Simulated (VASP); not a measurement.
# TaBiO (Fmm2) in VASP: further runs

TaBiO is run at these levels: PBE; tasks: single point, relaxation of cell and atoms.

Everything below comes from runs of VASP 6.6.1. Logs are shortened: lines on timing, memory, paths and dates and some standing lists are left out, and cuts for length are marked.

**1. The cell of the first run**

It takes space group Fmm2 (No. 42, orthorhombic). Conventional cell: a = 3.261 Å, b = 5.644 Å, c = 14.821 Å, α = 90.00°, β = 90.00°, γ = 90.00°. Within 2.6 Å of Ta (site symmetry mm2) lie 2 O at 1.97 Å. Bi (site symmetry mm2) has 4 Ta at 3.01 to 3.79 Å and 6 Bi at 3.26 Å and 3 O at 3.63 to 4.11 Å within 4.2 Å. Within 2.6 Å of O (site symmetry mm2) lie 2 Ta at 1.97 Å.

The cell was built from a structure type or drawn by symmetry, and may not be a known phase.

**2. Single point, PBE**

Contents of INCAR:

```
ALGO = Normal
EDIFF = 1E-6
ENCUT = 520
GGA = PE
ISIF = 2
ISMEAR = 0
LASPH = T
LCHARG = F
LREAL = F
LWAVE = F
NBANDS = 23
NELM = 60
PREC = Accurate
SIGMA = 0.15
```

Contents of KPOINTS:

```
k-points
0
Gamma
  5 5 5
```

Contents of POSCAR:

```
TaBiO
1.0
    0.0000000000      2.8219405507      7.4104654093
    1.6307477222      0.0000000000      7.4104654093
    1.6307477222      2.8219405507      0.0000000000
Ta Bi O
1 1 1
Direct
    0.3653862709      0.3653862709      0.6346137291
    0.6946831795      0.6946831795      0.3053168205
   -0.0600724303     -0.0600724303      1.0600724303
```

Potentials or basis: VASP PAW PBE potentials, release 64 (Ta_pv, Bi_d, O).

On the command line:

```sh
> cat potpaw_PBE.64/Ta_pv/POTCAR potpaw_PBE.64/Bi_d/POTCAR potpaw_PBE.64/O/POTCAR > POTCAR
> mpirun -np 1 vasp_std > vasp.out
```

OUTCAR:

```text
EDIFF = 1E-6
   ENCUT = 520
   GGA = PE
   ISIF = 2
   ISMEAR = 0
   LASPH = T
   LREAL = F
   NELM = 60
   PREC = Accurate

 ion  position               nearest neighbor table
   1  0.365  0.365  0.635-   3 1.97   3 1.97   2 3.01   2 3.01
   2  0.695  0.695  0.305-   1 3.01   1 3.01
   3  0.940  0.940  0.060-   1 1.97   1 1.97

  LATTYP: Found a face centered orthorhombic cell.
 ALAT       =     3.2614954444
 B/A-ratio  =     1.7304580667
 C/A-ratio  =     4.5442132516

  Lattice vectors:

 A1 = (   0.0000000000,   2.8219405507,   7.4104654093)
 A2 = (   1.6307477222,   0.0000000000,   7.4104654093)
 A3 = (   1.6307477222,   2.8219405507,   0.0000000000)

Analysis of symmetry for initial positions (statically):
=====================================================================
 Subroutine PRICEL returns:
 Original cell was already a primitive cell.

 Routine SETGRP: Setting up the symmetry group for a
 face centered orthorhombic supercell.

 Subroutine GETGRP returns: Found  4 space group operations
 (whereof  4 operations were pure point group operations)
 out of a pool of  8 trial point group operations.

The static configuration has the point symmetry C_2v.

Analysis of symmetry for dynamics (positions and initial velocities):
=====================================================================
 Subroutine PRICEL returns:
 Original cell was already a primitive cell.

 Routine SETGRP: Setting up the symmetry group for a
 face centered orthorhombic supercell.

 Subroutine GETGRP returns: Found  4 space group operations
 (whereof  4 operations were pure point group operations)
 out of a pool of  8 trial point group operations.

The dynamic configuration has the point symmetry C_2v.

 Subroutine INISYM returns: Found  4 space group operations
 (whereof  4 operations are pure point group operations),
 and found     1 'primitive' translations

----------------------------------------------------------------------------------------

                                     Primitive cell

  volume of cell :      68.2040

  direct lattice vectors                    reciprocal lattice vectors
     0.000000000  2.821940551  7.410465409    -0.306607818  0.177183038  0.067472145
     1.630747722  0.000000000  7.410465409     0.306607818 -0.177183038  0.067472145
     1.630747722  2.821940551  0.000000000     0.306607818  0.177183038 -0.067472145

  length of vectors
     7.929586752  7.587775413  3.259246325     0.360492265  0.360492265  0.360492265

  position of ions in fractional coordinates (direct lattice)
     0.365386271  0.365386271  0.634613729
     0.694683179  0.694683179  0.305316821
     0.939927570  0.939927570  0.060072430

  ion indices of the primitive-cell ions
   primitive index   ion index
                 1           1
                 2           2
                 3           3

----------------------------------------------------------------------------------------

 KPOINTS: k-points

Automatic generation of k-mesh.
 Grid dimensions read from file:
 generate k-points for:    5    5    5

 Generating k-lattice:

  Cartesian coordinates                     Fractional coordinates (reciprocal lattice)
    -0.061321564  0.035436608  0.013494429     0.200000000 -0.000000000  0.000000000
     0.061321564 -0.035436608  0.013494429    -0.000000000  0.200000000  0.000000000
     0.061321564  0.035436608 -0.013494429     0.000000000  0.000000000  0.200000000

  Length of vectors
     0.072098453  0.072098453  0.072098453

  Shift w.r.t. Gamma in fractional coordinates (k-lattice)
     0.000000000  0.000000000  0.000000000

 Subroutine IBZKPT returns following result:
 ===========================================

 Found     27 irreducible k-points:

 Following reciprocal coordinates:
            Coordinates               Weight
  0.000000  0.000000  0.000000      1.000000
  0.200000  0.000000  0.000000      8.000000
  0.400000  0.000000 -0.000000      8.000000
  0.200000  0.200000  0.000000      2.000000
  0.400000  0.200000  0.000000      8.000000
 -0.400000  0.200000  0.000000      8.000000
[... 16 lines left out ...]
 -0.400000  0.000000  0.400000      4.000000
 -0.400000  0.200000  0.400000      4.000000
 [... further k-points ...]
   k-points           NKPTS =     27   k-points in BZ     NKDIM =     27   number of bands    NBANDS=     23
   number of dos      NEDOS =    301   number of ions     NIONS =      3
   total plane-waves  NPLWV =  80640
   dimension x,y,z NGX =    60 NGY =   56 NGZ =   24
   dimension x,y,z NGXF=   120 NGYF=  112 NGZF=   48
   ions per type =               1   1   1
   NGX,Y,Z   is equivalent  to a cutoff of  12.58, 12.27, 12.24 a.u.
   NGXF,Y,Z  is equivalent  to a cutoff of  25.16, 24.54, 24.48 a.u.
 SYSTEM =  unknown system
   PREC   = accura    normal or accurate (medium, high low for compatibility)
   ISTART =      0    job   : 0-new  1-cont  2-samecut
   ICHARG =      2    charge: 1-file 2-atom 10-const
   ISPIN  =      1    spin polarized calculation?
   LNONCOLLINEAR =      F non collinear calculations
   LSORBIT =      F    spin-orbit coupling
   LASPH  =      T    aspherical Exc in radial PAW
   ENCUT  =  520.0 eV  38.22 Ry    6.18 a.u.  14.74 14.11  6.06*2*pi/ulx,y,z
   NELM   =     60;   NELMIN=  2; NELMDL= -5     # of ELM steps
   EDIFF  = 0.1E-05   stopping-criterion for ELM
   LREAL  =      F    real-space projection
   EDIFFG = 0.1E-04   stopping-criterion for IOM
   NSW    =      0    number of steps for IOM
   IBRION =     -1    ionic relax: 0-MD 1-quasi-New 2-CG
   NFREE  =      0    steps in history (QN), initial steepest desc. (CG)
   ISIF   =      2    stress and relaxation
   ISYM   =      2    0-nonsym 1-usesym 2-fastsym
   POTIM  = 0.5000    time-step for ionic-motion
   TEBEG  =    0.0;   TEEND  =   0.0 temperature during run
   PSTRESS=    0.0 pullay stress
   NELECT =      32.0000    total number of electrons
   NUPDOWN=      -1.0000    fix difference up-down
   EMIN   =  10.00;   EMAX   =-10.00  energy-range for DOS
   EFERMI =   0.00;   METHOD = LEGACY
   ISMEAR =     0;   SIGMA  =   0.15  broadening in eV -4-tet -1-fermi 0-gaus
   EFERMI_NEDOS =   21; number of points for ismear=-14 and -15
   IALGO  =     38    algorithm
   IMIX   =      4    mixing-type and parameters
     AMIX     =   0.40;   BMIX     =  1.00
     AMIX_MAG =   1.60;   BMIX_MAG =  1.00
  volume/ion in A,a.u.               =      22.73       153.42
  Fermi-wavevector in a.u.,A,eV,Ry     =   1.272101  2.403922 22.017490  1.618240
  Thomas-Fermi vector in A             =   2.404997
   LORBIT       =      0    0 simple, 1 ext, 2 COOP (PROOUT), +10 PAW based schemes
   GGA     = PE    functional components
   LHFCALC =     F    Hartree Fock is set to
   AEXX    =    0.0000 exact exchange contribution
   IVDW    =     0    specifies the selected vdW correction
   LEPSILON=     F    determine dielectric tensor
   LRPA    =     F    only Hartree local field effects (RPA)
 non-spin polarized calculation
 Gauss-broadening in eV      SIGMA  =   0.15
  energy-cutoff  :      520.00
  volume of cell :       68.20
 maximum number of plane-waves:      1852
   NGX = 29   NGY = 29   NGZ = 13

 number of electron      32.0000003 magnetization

 Free energy of the ion-electron system (eV)
  ---------------------------------------------------
  ext. energy  EPLUGINS =         0.00000000
  ---------------------------------------------------
  free energy    TOTEN  =       -22.87953408 eV

  energy without entropy =      -22.85987297  energy(sigma->0) =      -22.86970352

 E-fermi :   5.2169     XC(G=0):  -9.8799

 val. band max:        5.1554267741   @ k =   0.4000  -0.4000   0.2000
 cond. band min:       5.2806981255   @ k =   0.4000  -0.2000   0.2000
 fundamental gap:      0.1252713514
 Fermi energy:         5.2169050041

 k-point     1 :       0.0000    0.0000    0.0000
  band No.  band energies     occupation
      1     -30.5307      2.00000
      2     -30.3540      2.00000
      3     -30.1145      2.00000
      4     -17.7616      2.00000
      5     -17.7560      2.00000
      6     -17.6193      2.00000
[... 15 lines left out ...]
     22      12.7686      0.00000
     23      13.1537      0.00000

 k-point     2 :       0.2000    0.0000    0.0000
  band No.  band energies     occupation
      1     -30.5414      2.00000
      2     -30.4618      2.00000
      3     -30.1558      2.00000
      4     -17.7872      2.00000
      5     -17.6655      2.00000
      6     -17.5414      2.00000
[... 15 lines left out ...]
     22      10.6909      0.00000
     23      13.3971      0.00000

 k-point     3 :       0.4000    0.0000   -0.0000
  band No.  band energies     occupation
      1     -30.7430      2.00000
      2     -30.4501      2.00000
      3     -30.2140      2.00000
      4     -17.8418      2.00000
      5     -17.5745      2.00000
      6     -17.5102      2.00000
[... 15 lines left out ...]
     22      10.5899      0.00000
     23      11.5115      0.00000

 k-point     4 :       0.2000    0.2000    0.0000
  band No.  band energies     occupation
      1     -30.5307      2.00000
      2     -30.3540      2.00000
      3     -30.1145      2.00000
      4     -17.7616      2.00000
      5     -17.7559      2.00000
      6     -17.6193      2.00000
[... 15 lines left out ...]
     22      11.9678      0.00000
     23      12.7958      0.00000

 k-point     5 :       0.4000    0.2000    0.0000
  band No.  band energies     occupation
      1     -30.5414      2.00000
      2     -30.4618      2.00000
      3     -30.1558      2.00000
      4     -17.7872      2.00000
      5     -17.6655      2.00000
      6     -17.5414      2.00000
[... 434 lines left out ...]
 k-point    22 :       0.4000    0.0000    0.4000
  band No.  band energies     occupation
      1     -30.4881      2.00000
      2     -30.4220      2.00000
      3     -30.3945      2.00000
      4     -17.8162      2.00000
      5     -17.5863      2.00000
      6     -17.5032      2.00000
[... 15 lines left out ...]
     22      10.7158      0.00000
     23      11.5493      0.00000

 k-point    23 :      -0.4000    0.0000    0.4000
  band No.  band energies     occupation
      1     -30.5655      2.00000
      2     -30.4526      2.00000
      3     -30.3859      2.00000
      4     -17.7281      2.00000
      5     -17.5827      2.00000
      6     -17.5411      2.00000
[... 15 lines left out ...]
     22      10.5296      0.00000
     23      12.0267      0.00000

 k-point    24 :      -0.4000    0.2000    0.4000
  band No.  band energies     occupation
      1     -30.4881      2.00000
      2     -30.4220      2.00000
      3     -30.3945      2.00000
      4     -17.8163      2.00000
      5     -17.5863      2.00000
      6     -17.5032      2.00000
[... 15 lines left out ...]
     22      10.7503      0.00000
     23      11.4534      0.00000

 [... further k-points ...]

------------------------ aborting loop because EDIFF is reached ----------------------------------------

  FORCE on cell =-STRESS in cart. coord.  units (eV):
  Direction    XX          YY          ZZ          XY          YZ          ZX
  --------------------------------------------------------------------------------------
  -------------------------------------------------------------------------------------
  Total        0.2004866     -0.0070213      0.1075308      0.0000000      0.0000000      0.0000000
  in kB        4.7096195     -0.1649368      2.5260007      0.0000000      0.0000000      0.0000000
  external PRESSURE =       2.3568945 kB  Pullay stress =       0.0000000 kB

 VOLUME and BASIS-vectors are now :
 -----------------------------------------------------------------------------
  energy-cutoff  :      520.00
  volume of cell :       68.20
      direct lattice vectors                 reciprocal lattice vectors
     0.000000000  2.821940551  7.410465409    -0.306607818  0.177183038  0.067472145
     1.630747722  0.000000000  7.410465409     0.306607818 -0.177183038  0.067472145
     1.630747722  2.821940551  0.000000000     0.306607818  0.177183038 -0.067472145

 POSITION                                       TOTAL-FORCE (eV/Angst)
 -----------------------------------------------------------------------------------
      1.63075      2.82194      5.41536         0.000000      0.000000     -0.089204
      1.63075      2.82194     10.29585         0.000000      0.000000     -0.001667
      1.63075      2.82194     13.93060         0.000000      0.000000      0.090871
 -----------------------------------------------------------------------------------
    total drift:                                0.000006      0.000003     -0.001115

  FREE ENERGIE OF THE ION-ELECTRON SYSTEM (eV)
  ---------------------------------------------------
  free  energy   TOTEN  =       -22.8795340809 eV

  energy  without entropy=      -22.8598729689  energy(sigma->0) =      -22.86970352
```

It took 2.3 min on 1 thread of Intel Xeon 8259CL, shared host; peak memory 0.29 GiB.

What came out:

```yaml
Free_energy: -22.8795 eV
Pressure: 0.2 GPa
Largest_force: 0.091 eV/Å
Band_gap_on_the_k_mesh: zero (bands 16 and 17 overlap by 0.88 eV)
```

Forces in eV/Å, atoms in the order of the input:
```
Ta   0.000  0.000 -0.089
Bi   0.000  0.000 -0.002
O    0.000  0.000  0.091
```

Caveat: the k points lie up to 0.45 Å⁻¹ apart, too coarse for converged energies and pressures of a metal; spin-orbit coupling is left out, which moves the levels of the heavy elements.

**3. Relaxation of cell and atoms, PBE**

This run uses another cell than the first one, of 19.60 Å³/atom.

Contents of INCAR:

```
PREC = Accurate ; ENCUT = 600
EDIFF = 1E-7 ; ISMEAR = 0
SIGMA = 0.15 ; LREAL = False
LASPH = True ; NELM = 80
ALGO = Normal ; ISIF = 3
LWAVE = False ; LCHARG = False
GGA = PE ; IBRION = 2
NSW = 36 ; EDIFFG = -0.08
```

Contents of KPOINTS:

```
regular mesh
0
Gamma
  5 5 5
```

Contents of POSCAR:

```
TaBiO
1.0
    0.0000000000      2.4353589000      7.1699584800
    1.6837387800      0.0000000000      7.1699584800
    1.6837387800      2.4353589000      0.0000000000
Ta Bi O
1 1 1
Direct
    0.3289448600      0.3289448600      0.6710551400
    0.6676142200      0.6676142200      0.3323857800
    0.0034379400      0.0034379400      0.9965620600
```

Potentials or basis: VASP PAW PBE potentials, release 64 (Ta_pv, Bi_d, O).

On the command line:

```sh
> cat potpaw_PBE.64/Ta_pv/POTCAR potpaw_PBE.64/Bi_d/POTCAR potpaw_PBE.64/O/POTCAR > POTCAR
> mpirun -np 1 vasp_std > vasp.out
```

Wall time 28 min (1 thread of Intel Xeon 8259CL, shared host); peak memory 0.34 GiB.

Results (log left out):

```
Free energy                           : -22.8742 eV
Relaxed volume                        : 22.36 Å³/atom
Relaxed cell                          : a = 7.827 Å, b = 7.484 Å, c = 3.253 Å, α = 83.72°, β = 71.88°, γ = 24.40°
Space group after relaxing (to 0.1 Å) : Fmm2 (No. 42)
Energy gained by relaxing             : 1728.2 meV/atom
Ionic steps                           : 23
Pressure after relaxing               : 0.1 GPa
Largest force after relaxing          : 0.012 eV/Å
Band gap on the k mesh                : zero (bands 16 and 17 overlap by 0.87 eV)
```

Forces on the atoms (eV/Å):
```
Ta   0.000  0.000 -0.012
Bi   0.000  0.000  0.004
O    0.000  0.000  0.008
```

Step by step:
| step | energy change (eV) | largest force (eV/Å) | pressure (GPa) | volume (Å³) |
| --- | --- | --- | --- | --- |
| 1 | 0.0000 | 4.3768 | 1.46 | 58.80 |
| 2 | -2.1488 | 4.0596 | -11.69 | 59.86 |
| 3 | -2.9229 | 3.2114 | -13.73 | 59.99 |
| 4 | -3.7638 | 2.9153 | 6.71 | 51.30 |
| 5 | -3.7649 | 2.9435 | 6.08 | 51.46 |
| 6 | -4.2506 | 1.9639 | 9.95 | 51.53 |
| 7 | -4.2801 | 1.8340 | 11.95 | 51.54 |
| 8 | -4.5798 | 1.2924 | -5.16 | 58.51 |
| 9 | -4.5845 | 1.3175 | -3.54 | 57.58 |
| 10 | -4.7642 | 0.9564 | -0.73 | 57.76 |
| 11 | -4.8833 | 1.3995 | 4.25 | 57.92 |
| 12 | -4.8893 | 1.5879 | 6.61 | 57.96 |
| 13 | -4.9597 | 1.3370 | 5.54 | 59.10 |
| 14 | -5.0776 | 0.7006 | 3.41 | 62.53 |
| 15 | -5.0807 | 0.9523 | 2.99 | 63.68 |
| 16 | -5.1264 | 0.5863 | 0.71 | 65.11 |
| 17 | -5.1452 | 0.5774 | -3.53 | 68.33 |
| 18 | -5.1509 | 0.4790 | -2.28 | 67.29 |
| 19 | -5.1794 | 0.0555 | -0.82 | 67.27 |
| 20 | -5.1820 | 0.2107 | -0.25 | 67.25 |
| 21 | -5.1821 | 0.2404 | -0.13 | 67.25 |
| 22 | -5.1837 | 0.1543 | -0.04 | 67.18 |
| 23 | -5.1847 | 0.0125 | 0.09 | 67.07 |

Final structure:
```cif
data_structure
_symmetry_space_group_name_H-M 'P 1'
_symmetry_Int_Tables_number 1
_cell_length_a 7.8274
_cell_length_b 7.4843
_cell_length_c 3.2526
_cell_angle_alpha 83.721
_cell_angle_beta 71.883
_cell_angle_gamma 24.397
_cell_volume 67.07
loop_
_atom_site_label
_atom_site_type_symbol
_atom_site_fract_x
_atom_site_fract_y
_atom_site_fract_z
_atom_site_occupancy
Ta1 Ta 0.36569 0.36569 0.63431 1
Bi1 Bi 0.69257 0.69257 0.30743 1
O1 O 0.94174 0.94174 0.05826 1
```

Levels at points of the mesh, in eV from the Fermi level:
| k point | band 12 | band 13 | band 14 | band 15 | band 16 | band 17 | band 18 | band 19 | band 20 |
| --- | --- | --- | --- | --- | --- | --- | --- | --- | --- |
| (0.00, 0.00, 0.00) | -5.92 | -3.99 | -3.70 | -2.23 | -0.37 | 2.05 | 2.20 | 2.88 | 4.14 |

Caveat: the k points lie up to 0.45 Å⁻¹ apart in the final cell, too coarse for converged energies and pressures of a metal; spin-orbit coupling is left out, which moves the levels of the heavy elements.
